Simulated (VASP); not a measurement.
# P (Pm-3m) in VASP: notebook

Runs on P. Level: r2SCAN+rVV10. Tasks: single point.

Program: VASP 6.6.1. These are calculated values, not measurements. Logs are shortened: lines on timing, memory, paths and dates and some standing lists are left out, and cuts for length are marked.

### 1 The cell of the first run

The structure is cubic, space group Pm-3m (No. 221). The conventional cell has a = 2.123 Å, b = 2.123 Å, c = 2.123 Å, α = 90.00°, β = 90.00°, γ = 90.00°. Within 2.8 Å of P (site symmetry m-3m) lie 6 P at 2.12 Å.

This isn't the form of P at room conditions, which is orthorhombic.

### 2 Single point, r2SCAN+rVV10

Contents of POSCAR:

```
P
1.0
    2.1232645024      0.0000000000      0.0000000000
    0.0000000000      2.1232645024      0.0000000000
    0.0000000000      0.0000000000      2.1232645024
P
1
Direct
    0.0000000000      0.0000000000      0.0000000000
```

Contents of INCAR.step1:

```
ALGO = Normal
EDIFF = 1E-5
ENCUT = 550
GGA = PE
GGA_COMPAT = False
ISMEAR = 0
LASPH = True
LCHARG = False
LREAL = False
LWAVE = True
NBANDS = 8
NELM = 120
PREC = Accurate
SIGMA = 0.1
```

Contents of INCAR.step2:

```
ALGO = Normal
BPARAM = 11.95
CPARAM = 0.0093
EDIFF = 1E-6
ENCUT = 550
GGA_COMPAT = False
ISIF = 2
ISMEAR = 0
ISTART = 1
IVDW_NL = 2
LASPH = True
LCHARG = False
LMIXTAU = True
LREAL = False
LUSE_VDW = True
LWAVE = False
METAGGA = R2SCAN
NBANDS = 8
NELM = 120
PREC = Accurate
SIGMA = 0.1
```

Contents of KPOINTS:

```
k-points
0
Gamma
  20 20 20
```

Potentials or basis: VASP PAW PBE potentials, release 64 (P).

Run with:

```bash
> cat potpaw_PBE.64/P/POTCAR > POTCAR
> cp INCAR.step1 INCAR
> mpirun -np 1 vasp_std > vasp.out
> cp INCAR.step2 INCAR
> mpirun -np 1 vasp_std > vasp.out
```

OUTCAR:

```text
BPARAM = 11.95
   EDIFF = 1E-6
   ENCUT = 550
   ISIF = 2
   ISMEAR = 0
   ISTART = 1
   IVDW_NL = 2
   LASPH = True
   LREAL = False
   METAGGA = R2SCAN
   NELM = 120
   PREC = Accurate

 ion  position               nearest neighbor table
   1  0.000  0.000  0.000-

  LATTYP: Found a simple cubic cell.
 ALAT       =     2.1232645024

  Lattice vectors:

 A1 = (   2.1232645024,   0.0000000000,   0.0000000000)
 A2 = (   0.0000000000,   2.1232645024,   0.0000000000)
 A3 = (   0.0000000000,   0.0000000000,   2.1232645024)

Analysis of symmetry for initial positions (statically):
=====================================================================
 Subroutine PRICEL returns:
 Original cell was already a primitive cell.

 Routine SETGRP: Setting up the symmetry group for a
 simple cubic supercell.

 Subroutine GETGRP returns: Found 48 space group operations
 (whereof 48 operations were pure point group operations)
 out of a pool of 48 trial point group operations.

The static configuration has the point symmetry O_h .

Analysis of symmetry for dynamics (positions and initial velocities):
=====================================================================
 Subroutine PRICEL returns:
 Original cell was already a primitive cell.

 Routine SETGRP: Setting up the symmetry group for a
 simple cubic supercell.

 Subroutine GETGRP returns: Found 48 space group operations
 (whereof 48 operations were pure point group operations)
 out of a pool of 48 trial point group operations.

The dynamic configuration has the point symmetry O_h .

 Subroutine INISYM returns: Found 48 space group operations
 (whereof 48 operations are pure point group operations),
 and found     1 'primitive' translations

----------------------------------------------------------------------------------------

                                     Primitive cell

  volume of cell :       9.5722

  direct lattice vectors                    reciprocal lattice vectors
     2.123264502  0.000000000  0.000000000     0.470972881  0.000000000  0.000000000
     0.000000000  2.123264502  0.000000000     0.000000000  0.470972881  0.000000000
     0.000000000  0.000000000  2.123264502     0.000000000  0.000000000  0.470972881

  length of vectors
     2.123264502  2.123264502  2.123264502     0.470972881  0.470972881  0.470972881

  position of ions in fractional coordinates (direct lattice)
     0.000000000  0.000000000  0.000000000

  ion indices of the primitive-cell ions
   primitive index   ion index
                 1           1

----------------------------------------------------------------------------------------

 KPOINTS: k-points

Automatic generation of k-mesh.
 Grid dimensions read from file:
 generate k-points for:   20   20   20

 Generating k-lattice:

  Cartesian coordinates                     Fractional coordinates (reciprocal lattice)
     0.023548644  0.000000000  0.000000000     0.050000000  0.000000000  0.000000000
     0.000000000  0.023548644  0.000000000     0.000000000  0.050000000  0.000000000
     0.000000000  0.000000000  0.023548644     0.000000000  0.000000000  0.050000000

  Length of vectors
     0.023548644  0.023548644  0.023548644

  Shift w.r.t. Gamma in fractional coordinates (k-lattice)
     0.000000000  0.000000000  0.000000000

 Subroutine IBZKPT returns following result:
 ===========================================

 Found    286 irreducible k-points:

 Following reciprocal coordinates:
            Coordinates               Weight
  0.000000  0.000000  0.000000      1.000000
  0.050000  0.000000  0.000000      6.000000
  0.100000  0.000000  0.000000      6.000000
  0.150000  0.000000  0.000000      6.000000
  0.200000  0.000000  0.000000      6.000000
  0.250000  0.000000  0.000000      6.000000
[... 16 lines left out ...]
  0.150000  0.100000  0.000000     24.000000
  0.200000  0.100000  0.000000     24.000000
 [... further k-points ...]
   k-points           NKPTS =    286   k-points in BZ     NKDIM =    286   number of bands    NBANDS=      8
   number of dos      NEDOS =    301   number of ions     NIONS =      1
   total plane-waves  NPLWV =   4096
   dimension x,y,z NGX =    16 NGY =   16 NGZ =   16
   dimension x,y,z NGXF=    32 NGYF=   32 NGZF=   32
   ions per type =               1
   NGX,Y,Z   is equivalent  to a cutoff of  12.53, 12.53, 12.53 a.u.
   NGXF,Y,Z  is equivalent  to a cutoff of  25.06, 25.06, 25.06 a.u.
 SYSTEM =  unknown system
   PREC   = accura    normal or accurate (medium, high low for compatibility)
   ISTART =      1    job   : 0-new  1-cont  2-samecut
   ICHARG =      0    charge: 1-file 2-atom 10-const
   ISPIN  =      1    spin polarized calculation?
   LNONCOLLINEAR =      F non collinear calculations
   LSORBIT =      F    spin-orbit coupling
   LASPH  =      T    aspherical Exc in radial PAW
   ENCUT  =  550.0 eV  40.42 Ry    6.36 a.u.   4.06  4.06  4.06*2*pi/ulx,y,z
[... 26 lines left out ...]
   METAGGA = R2SCAN    functional components
   LHFCALC =     F    Hartree Fock is set to
   AEXX    =    0.0000 exact exchange contribution
   IVDW_NL    =     2    kernel type
   BPARAM     =11.9500
   IVDW    =     0    specifies the selected vdW correction
   LEPSILON=     F    determine dielectric tensor
   LRPA    =     F    only Hartree local field effects (RPA)
 non-spin polarized calculation
 Gauss-broadening in eV      SIGMA  =   0.10
  energy-cutoff  :      550.00
  volume of cell :        9.57
 maximum number of plane-waves:       292
   NGX =  9   NGY =  9   NGZ =  9

 number of electron       4.9999999 magnetization

 Free energy of the ion-electron system (eV)
  ---------------------------------------------------
  ext. energy  EPLUGINS =         0.00000000
  ---------------------------------------------------
  free energy    TOTEN  =        -7.52598973 eV

  energy without entropy =       -7.52430218  energy(sigma->0) =       -7.52514595

 E-fermi :  16.4708     XC(G=0): -14.0014

 val. band max:       16.4302337880   @ k =   0.5000   0.4000   0.0000
 cond. band min:      16.4768577926   @ k =   0.1500   0.0000   0.0000
 fundamental gap:      0.0466240046
 Fermi energy:        16.4707645839

 k-point     1 :       0.0000    0.0000    0.0000
  band No.  band energies     occupation
      1      -5.9204      2.00000
      2      22.9660      0.00000
      3      22.9660      0.00000
      4      24.8537      0.00000
      5      24.8537      0.00000
      6      24.8537      0.00000
      7      38.6323      0.00000
      8      49.4512      0.00000

 k-point     2 :       0.0500    0.0000    0.0000
  band No.  band energies     occupation
      1      -5.8384      2.00000
      2      21.2679      0.00000
      3      23.0320      0.00000
      4      24.9214      0.00000
      5      24.9214      0.00000
      6      26.4791      0.00000
      7      38.8739      0.00000
      8      48.7929      0.00000

 k-point     3 :       0.1000    0.0000    0.0000
  band No.  band energies     occupation
      1      -5.5925      2.00000
      2      18.8805      0.00000
      3      23.2284      0.00000
      4      25.1245      0.00000
      5      25.1245      0.00000
      6      28.6298      0.00000
      7      39.6073      0.00000
      8      47.1956      0.00000

 k-point     4 :       0.1500    0.0000    0.0000
  band No.  band energies     occupation
      1      -5.1837      2.00000
      2      16.4769      0.93133
      3      23.5488      0.00000
      4      25.4623      0.00000
      5      25.4623      0.00000
      6      30.5988      0.00000
      7      40.8313      0.00000
      8      45.2054      0.00000

 k-point     5 :       0.2000    0.0000    0.0000
  band No.  band energies     occupation
      1      -4.6136      2.00000
      2      14.1293      2.00000
      3      23.9818      0.00000
      4      25.9333      0.00000
      5      25.9333      0.00000
      6      32.3145      0.00000
      7      42.4590      0.00000
      8      43.1175      0.00000
[... 177 lines left out ...]
 k-point    22 :       0.1000    0.1000    0.0000
  band No.  band energies     occupation
      1      -5.2650      2.00000
      2      18.3503      0.00000
      3      20.2688      0.00000
      4      25.3948      0.00000
      5      26.9875      0.00000
      6      30.6393      0.00000
      7      40.2920      0.00000
      8      44.6908      0.00000

 k-point    23 :       0.1500    0.1000    0.0000
  band No.  band energies     occupation
      1      -4.8568      2.00000
      2      16.5361      0.35551
      3      20.0676      0.00000
      4      25.7318      0.00000
      5      27.5420      0.00000
      6      32.4812      0.00000
      7      40.8591      0.00000
      8      43.0282      0.00000

 k-point    24 :       0.2000    0.1000    0.0000
  band No.  band energies     occupation
      1      -4.2874      2.00000
      2      14.3248      2.00000
      3      20.4287      0.00000
      4      26.2018      0.00000
      5      28.0690      0.00000
      6      34.1942      0.00000
      7      39.8616      0.00000
      8      43.3289      0.00000

 [... further k-points ...]

------------------------ aborting loop because EDIFF is reached ----------------------------------------

  FORCE on cell =-STRESS in cart. coord.  units (eV):
  Direction    XX          YY          ZZ          XY          YZ          ZX
  --------------------------------------------------------------------------------------
  -------------------------------------------------------------------------------------
  Total        7.0515400      7.0515400      7.0515400      0.0000000      0.0000000     -0.0000000
  in kB     1180.2724121   1180.2724121   1180.2724121      0.0000000      0.0000000     -0.0000000
  external PRESSURE =    1180.2724121 kB  Pullay stress =       0.0000000 kB

 VOLUME and BASIS-vectors are now :
 -----------------------------------------------------------------------------
  energy-cutoff  :      550.00
  volume of cell :        9.57
      direct lattice vectors                 reciprocal lattice vectors
     2.123264502  0.000000000  0.000000000     0.470972881  0.000000000  0.000000000
     0.000000000  2.123264502  0.000000000     0.000000000  0.470972881  0.000000000
     0.000000000  0.000000000  2.123264502     0.000000000  0.000000000  0.470972881

 POSITION                                       TOTAL-FORCE (eV/Angst)
 -----------------------------------------------------------------------------------
      0.00000      0.00000      0.00000         0.000000      0.000000      0.000000
 -----------------------------------------------------------------------------------
    total drift:                               -0.000000      0.000000     -0.000000

  FREE ENERGIE OF THE ION-ELECTRON SYSTEM (eV)
  ---------------------------------------------------
  free  energy   TOTEN  =        -7.5259897271 eV

  energy  without entropy=       -7.5243021786  energy(sigma->0) =       -7.52514595
```

Wall time 42 s (1 thread of Intel Xeon 8259CL, shared host); peak memory 0.16 GiB.

What came out:

```
Free energy            : -7.5260 eV
Pressure               : 118.0 GPa
Band gap on the k mesh : zero (an odd number of electrons rules out a gap without spin polarisation)
```

Levels at points of the mesh, in eV from the Fermi level:
```tsv
k point	band 1	band 2	band 3	band 4	band 5	band 6
(0.00, 0.00, 0.00)	-22.39	6.50	6.50	8.38	8.38	8.38
(0.50, 0.00, 0.00)	-15.24	-13.27	10.30	13.82	13.82	17.38
(0.50, 0.50, 0.00)	-7.80	-7.80	-7.02	-1.78	19.31	21.24
(0.50, 0.50, 0.50)	-2.52	-2.52	-2.52	3.32	3.32	3.32
```

Caveat: the cell stands under pressure; the PAW data sets were made with another functional, which shifts forces and pressure a little; an odd number of electrons without spin polarisation forces a metal; a magnetic or distorted state may lie lower.

### 3 Single point, r2SCAN+rVV10

This run uses another cell than the first one, of 11.41 Å³/atom.

Contents of POSCAR:

```
P
1.0
    2.2509914512      0.0000000000      0.0000000000
    0.0000000000      2.2509914512      0.0000000000
    0.0000000000      0.0000000000      2.2509914512
P
1
Direct
    0.0000000000      0.0000000000      0.0000000000
```

Contents of INCAR.step1:

```
  ALGO = Normal
  EDIFF = 1E-5
  ENCUT = 550
  GGA = PE
  GGA_COMPAT = F
  ISMEAR = 0
  LASPH = T
  LCHARG = F
  LREAL = F
  LWAVE = T
  NBANDS = 8
  NELM = 120
  PREC = Accurate
  SIGMA = 0.1
```

Contents of INCAR.step2:

```
  ALGO = Normal
  BPARAM = 11.95
  CPARAM = 0.0093
  EDIFF = 1E-6
  ENCUT = 550
  GGA_COMPAT = F
  ISIF = 2
  ISMEAR = 0
  ISTART = 1
  IVDW_NL = 2
  LASPH = T
  LCHARG = F
  LMIXTAU = T
  LREAL = F
  LUSE_VDW = T
  LWAVE = F
  METAGGA = R2SCAN
  NBANDS = 8
  NELM = 120
  PREC = Accurate
  SIGMA = 0.1
```

KPOINTS is that of step 2.

Potentials or basis: VASP PAW PBE potentials, release 64 (P).

Run with:

```bash
> cat potpaw_PBE.64/P/POTCAR > POTCAR
> cp INCAR.step1 INCAR
> mpirun -np 1 vasp_std > vasp.out
> cp INCAR.step2 INCAR
> mpirun -np 1 vasp_std > vasp.out
```

Run time: 99 s. Hardware: 1 thread of Intel Xeon 8259CL, shared host; peak memory 0.17 GiB.

The run converged. Its results:

* Free energy: -8.4202 eV
* Pressure: 46.9 GPa
* Band gap on the k mesh: zero (an odd number of electrons rules out a gap without spin polarisation)

Levels at points of the mesh, in eV from the Fermi level:
```csv
k point,band 1,band 2,band 3,band 4,band 5,band 6,band 7
"(0.00, 0.00, 0.00)",-20.30,6.60,6.60,6.77,6.77,6.77,18.93
"(0.50, 0.00, 0.00)",-14.34,-11.58,9.85,11.05,11.05,16.17,16.17
"(0.50, 0.50, 0.00)",-7.59,-7.04,-7.04,-0.56,15.24,19.47,19.47
"(0.50, 0.50, 0.50)",-2.75,-2.75,-2.75,1.98,3.93,3.93,3.93
```

Caveat: the cell stands under pressure; the PAW data sets were made with another functional, which shifts forces and pressure a little; an odd number of electrons without spin polarisation forces a metal; a magnetic or distorted state may lie lower.

### 4 Single point, r2SCAN+rVV10

This run uses another cell than the first one, of 14.41 Å³/atom.

Contents of POSCAR:

```
P
1.0
    2.4335025144      0.0000000000      0.0000000000
    0.0000000000      2.4335025144      0.0000000000
    0.0000000000      0.0000000000      2.4335025144
P
1
Direct
    0.0000000000      0.0000000000      0.0000000000
```

Contents of INCAR.step1:

```
PREC = Accurate
ENCUT = 550
ISMEAR = 0
SIGMA = 0.1
LREAL = False
LASPH = True
NELM = 120
NBANDS = 8
GGA = PE
ALGO = Normal
EDIFF = 1E-5
LWAVE = True
LCHARG = False
GGA_COMPAT = False
```

Contents of INCAR.step2:

```
PREC = Accurate
ENCUT = 550
EDIFF = 1E-6
ISMEAR = 0
SIGMA = 0.1
LREAL = False
LASPH = True
NELM = 120
ALGO = Normal
ISIF = 2
LWAVE = False
LCHARG = False
METAGGA = R2SCAN
LMIXTAU = True
LUSE_VDW = True
IVDW_NL = 2
BPARAM = 11.95
CPARAM = 0.0093
NBANDS = 8
ISTART = 1
GGA_COMPAT = False
```

Contents of KPOINTS:

```
regular mesh
0
Gamma
  20 20 20
```

Run with:

```bash
> cat potpaw_PBE.64/P/POTCAR > POTCAR
> cp INCAR.step1 INCAR
> mpirun -np 1 vasp_std > vasp.out
> cp INCAR.step2 INCAR
> mpirun -np 1 vasp_std > vasp.out
```

Run time: 2.5 min. Hardware: 1 thread of Intel Xeon 8259CL, shared host; peak memory 0.19 GiB.

The run converged. Its results:

| Quantity | Value |
| --- | --- |
| Free energy | -8.7739 eV |
| Pressure | -0.4 GPa |
| Band gap on the k mesh | zero (an odd number of electrons rules out a gap without spin polarisation) |

Levels at points of the mesh, in eV from the Fermi level:
```csv
k point,band 1,band 2,band 3,band 4,band 5,band 6
"(0.00, 0.00, 0.00)",-17.63,5.20,5.20,5.20,6.96,6.96
"(0.50, 0.00, 0.00)",-13.05,-9.36,8.27,8.27,9.62,15.02
"(0.50, 0.50, 0.00)",-7.99,-5.83,-5.83,1.03,11.15,17.70
"(0.50, 0.50, 0.50)",-2.58,-2.58,-2.58,-1.53,4.82,4.82
```

Caveat: the PAW data sets were made with another functional, which shifts forces and pressure a little; an odd number of electrons without spin polarisation forces a metal; a magnetic or distorted state may lie lower.

### 5 Single point, r2SCAN+rVV10

This run uses another cell than the first one, of 14.41 Å³/atom.

POSCAR is that of step 4.

Contents of INCAR.step1:

```
SYSTEM = P
PREC     = Accurate       ! precision mode
ENCUT    = 550            ! plane-wave cutoff, eV
ISMEAR   = 0              ! smearing method
SIGMA    = 0.1            ! smearing width, eV
LREAL    = .FALSE.        ! projectors in reciprocal space
LASPH    = .TRUE.         ! aspherical terms in the spheres
NELM     = 120            ! most SCF steps
NBANDS   = 8              ! bands
GGA      = PE             ! functional
ALGO     = Normal         ! electronic algorithm
EDIFF    = 1E-5           ! SCF threshold, eV
LWAVE    = .TRUE.         ! write WAVECAR
LCHARG   = .FALSE.        ! write CHGCAR
GGA_COMPAT= .FALSE.
```

Contents of INCAR.step2:

```
SYSTEM = P
PREC     = Accurate       ! precision mode
ENCUT    = 550            ! plane-wave cutoff, eV
EDIFF    = 1E-6           ! SCF threshold, eV
ISMEAR   = 0              ! smearing method
SIGMA    = 0.1            ! smearing width, eV
LREAL    = .FALSE.        ! projectors in reciprocal space
LASPH    = .TRUE.         ! aspherical terms in the spheres
NELM     = 120            ! most SCF steps
ALGO     = Normal         ! electronic algorithm
ISIF     = 2              ! what is computed and relaxed
LWAVE    = .FALSE.        ! write WAVECAR
LCHARG   = .FALSE.        ! write CHGCAR
METAGGA  = R2SCAN         ! meta-GGA
LMIXTAU  = .TRUE.       
LUSE_VDW = .TRUE.       
IVDW_NL  = 2            
BPARAM   = 11.95        
CPARAM   = 0.0093       
NBANDS   = 8              ! bands
ISTART   = 1            
GGA_COMPAT= .FALSE.
```

Contents of KPOINTS:

```
regular mesh
0
G
  20 20 20
  0 0 0
```

Run with:

```bash
> cat potpaw_PBE.64/P/POTCAR > POTCAR
> cp INCAR.step1 INCAR
> mpirun -np 1 vasp_std > vasp.out
> cp INCAR.step2 INCAR
> mpirun -np 1 vasp_std > vasp.out
```

Run time: 2.4 min. Hardware: 1 thread of Intel Xeon 8259CL, shared host; peak memory 0.19 GiB.

The run converged. Its results:

- Free energy: -8.7739 eV
- Pressure: -0.4 GPa
- Band gap on the k mesh: zero (an odd number of electrons rules out a gap without spin polarisation)

Levels at points of the mesh, in eV from the Fermi level:
```csv
k point,band 1,band 2,band 3,band 4,band 5,band 6,band 7
"(0.00, 0.00, 0.00)",-17.63,5.20,5.20,5.20,6.96,6.96,15.48
"(0.50, 0.00, 0.00)",-13.05,-9.36,8.27,8.27,9.62,15.02,15.02
"(0.50, 0.50, 0.00)",-7.99,-5.83,-5.83,1.03,11.15,17.70,17.70
"(0.50, 0.50, 0.50)",-2.58,-2.58,-2.58,-1.53,4.82,4.82,4.82
```

Caveat: the PAW data sets were made with another functional, which shifts forces and pressure a little; an odd number of electrons without spin polarisation forces a metal; a magnetic or distorted state may lie lower.

### 6 Summary

| cell | gap on the mesh (eV) | pressure (GPa) |
| --- | --- | --- |
| a = 2.123 Å, 1 atom | none | 118.0 |
| a = 2.251 Å, 1 atom | none | 46.9 |
| a = 2.434 Å, 1 atom | none | -0.4 |

Alike in all rows: task single point; level r2SCAN+rVV10; potentials or basis VASP PAW PBE potentials, release 64 (P); no spin polarisation; k mesh 20 × 20 × 20; cutoff (eV) 550; smearing gaussian 0.1 eV.

Caveats: the PAW data sets were made with another functional, which shifts forces and pressure a little; an odd number of electrons without spin polarisation forces a metal; a magnetic or distorted state may lie lower; the cell stands under pressure (at least some runs).

Absolute energies hang on the potentials; compare differences alone.

The gap in the log of VASP goes by the Fermi energy; the results here count the filled bands.